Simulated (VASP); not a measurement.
CeCr2Ga2C: single point with PBE

CeCr2Ga2C:

```
CELL_PARAMETERS angstrom
4.08741 0.00000 0.00000
0.00000 4.08741 0.00000
0.00000 0.00000 5.38368
ATOMIC_POSITIONS crystal
Ce 0.00000 0.00000 0.00000
Ga 0.50000 0.50000 0.22400
Ga 0.50000 0.50000 0.77600
Cr 0.00000 0.50000 0.50000
Cr 0.50000 0.00000 0.50000
C 0.00000 0.00000 0.50000
```

```json
{"Program": "VASP 6.6.1", "Task": "single point", "Functional": "PBE", "Potentials or basis": "VASP PAW PBE potentials, release 64 (Ce, Ga_d, Cr_pv, C)", "Cutoff": "520 eV", "k mesh": "5 × 5 × 4", "Occupations": "methfessel-paxton, width 0.1634 eV", "Spin": "no spin polarisation", "Dipole correction": "no", "k mesh for the DOS": "8 × 8 × 6", "Occupations for the DOS": "tetrahedron", "Further INCAR settings": "ALGO = Normal; EDIFF = 1e-06; NBANDS = 42"}
```

```
Valence electrons inside the program's atomic spheres : Ce 9.63; Ga 11.86; Cr 10.89; C 2.32
```

Levels at points of the mesh, in eV from the Fermi level:
| k point | band 30 | band 31 | band 32 | band 33 | band 34 | band 35 | band 36 | band 37 |
| --- | --- | --- | --- | --- | --- | --- | --- | --- |
| (0.00, 0.00, 0.00) | -1.22 | -0.61 | -0.08 | 0.20 | 0.20 | 0.25 | 0.25 | 0.37 |
| (0.50, 0.00, 0.00) | -1.07 | -0.78 | -0.20 | -0.16 | 0.15 | 0.47 | 0.49 | 0.57 |
| (0.50, 0.50, 0.00) | -1.23 | -1.23 | -0.44 | -0.44 | 0.31 | 0.49 | 0.49 | 0.60 |
| (0.00, 0.00, 0.50) | -1.13 | -0.30 | -0.15 | -0.01 | -0.01 | 0.58 | 0.58 | 0.59 |
| (0.50, 0.00, 0.50) | -1.24 | -1.11 | -0.64 | -0.46 | -0.10 | 0.38 | 0.58 | 0.58 |
| (0.50, 0.50, 0.50) | -0.59 | -0.59 | -0.42 | -0.42 | 0.47 | 0.47 | 0.56 | 0.56 |

It took 7.3 min on 1 thread of Intel(R) Xeon(R) Processor (Emerald Rapids) (shared host), peak memory 0.36 GiB.

Caveat: spin-orbit coupling is left out, which moves the levels of the heavy elements; the run has no spin polarisation; semilocal functionals describe open f shells poorly, which spoils levels, moments and volumes. Spin polarisation is off, so any magnetic state and its effect on volume and gap are missing.
